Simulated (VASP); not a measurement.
Wanted: the native input for a VASP 6.6.1 run.

* Task: single point
* Functional: PBEsol
* Potentials or basis: VASP PAW PBE potentials, release 64 (S, Mo_sv)
* Cutoff: 400 eV
* k mesh: 9 × 9 × 1
* Occupations: gaussian, width 0.05 eV
* Spin: no spin polarisation
* Hubbard terms: Mo d U = 5.0 eV
* Dipole correction: yes
* Further INCAR settings: ALGO = Normal; EDIFF = 1e-06; NBANDS = 49; NELMDL = -8

The structure of MoS2 lies in POSCAR:

```
MoS2
1.0
    3.1414322091      0.0000000000      0.0000000000
   -1.5707161046      2.7205600974      0.0000000000
    0.0000000000      0.0000000000     30.6970122376
S Mo
6 3
Direct
    0.6666666667      0.3333333333      0.2443970919
    0.6666666667      0.3333333333      0.3459298280
    0.3333333333      0.6666666667      0.4492091256
    0.3333333333      0.6666666667      0.5507874673
    0.6666666667      0.3333333333      0.6540719205
    0.6666666667      0.3333333333      0.7556045765
    0.3333333333      0.6666666667      0.2951365694
    0.6666666667      0.3333333333      0.4999982626
    0.3333333333      0.6666666667      0.7048651582
```

These files were run (other wordings do the same):

INCAR

```
  ALGO = Normal
  DIPOL = 0.5 0.5 0.500
  EDIFF = 1E-6
  ENCUT = 400
  GGA = PS
  GGA_COMPAT = F
  IDIPOL = 3
  ISIF = 2
  ISMEAR = 0
  LASPH = T
  LCHARG = F
  LDAU = T
  LDAUJ = 0 0
  LDAUL = -1 2
  LDAUPRINT = 1
  LDAUTYPE = 2
  LDAUU = 0 5
  LDIPOL = T
  LMAXMIX = 4
  LREAL = F
  LWAVE = F
  NBANDS = 49
  NELM = 200
  NELMDL = -8
  PREC = Accurate
  SIGMA = 0.05
```

KPOINTS

```
k-points
0
Gamma
  9 9 1
```

Potentials or basis: VASP PAW PBE potentials, release 64 (S, Mo_sv).

Run with:

```console
$ cat potpaw_PBE.64/S/POTCAR potpaw_PBE.64/Mo_sv/POTCAR > POTCAR
$ mpirun -np 1 vasp_std > vasp.out
```

It gave:

```yaml
Largest_force: 0.367 eV/Å
Band_gap_on_the_k_mesh: 1.28 eV (least direct gap 1.65 eV)
```

Caveat: the PAW data sets were made with another functional, which shifts forces and pressure a little.

Wall time 2.4 min on 1 thread of Intel(R) Xeon(R) Processor (Emerald Rapids), on a shared host, peak memory 0.31 GiB.
